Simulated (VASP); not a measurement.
Li2Y:

```
Li Y
1.0
     0.00000    3.71798    3.71798
     3.71798    0.00000    3.71798
     3.71798    3.71798    0.00000
Li Y
4 2
Direct
  0.62500 0.62500 0.62500
  0.12500 0.62500 0.62500
  0.62500 0.62500 0.12500
  0.62500 0.12500 0.62500
  0.00000 0.00000 0.00000
  0.25000 0.25000 0.25000
```

- Program: VASP 6.6.1
- Task: relaxation of cell and atoms
- Functional: PBE
- Potentials or basis: VASP PAW PBE potentials, release 64 (Li_sv, Y_sv)
- Cutoff: 750 eV
- k mesh: 4 × 4 × 4
- Occupations: gaussian, width 0.1 eV
- Spin: no spin polarisation

At the start: pressure 13.5 GPa; volume 17.13 Å³/atom.

**Question.** Where does the relaxation end?

**Answer.** Over 4 steps the energy falls by 217.7 meV/atom and the volume is 23.69 Å³/atom (+38.3 %); space group Fd-3m (No. 227, to 0.1 Å) before and after.

Step by step:
| step | energy change (eV) | largest force (eV/Å) | pressure (GPa) | volume (Å³) |
| --- | --- | --- | --- | --- |
| 1 | 0.0000 | 0.0000 | 13.53 | 102.79 |
| 2 | -1.1354 | 0.0000 | 3.59 | 125.85 |
| 3 | -1.2955 | 0.0000 | 0.79 | 138.07 |
| 4 | -1.3063 | 0.0000 | 0.07 | 142.14 |

Final structure:
```
Li Y
1.0
     0.00000    4.14221    4.14221
     4.14221    0.00000    4.14221
     4.14221    4.14221    0.00000
Li Y
4 2
Direct
  0.62500 0.62500 0.62500
  0.12500 0.62500 0.62500
  0.62500 0.62500 0.12500
  0.62500 0.12500 0.62500
  0.00000 0.00000 0.00000
  0.25000 0.25000 0.25000
```

Caveat: the k points lie up to 0.33 Å⁻¹ apart in the final cell; the volume moved by over 15 % at a fixed basis, so the end points are rough.

Time and hardware: the PBE cell relaxation behind this (6 atoms in its input) took 4.9 min of wall time on one MPI rank of Intel Xeon 8481C. The command was `mpirun -np 1 vasp_std > vasp.out`. The host was shared with other jobs.
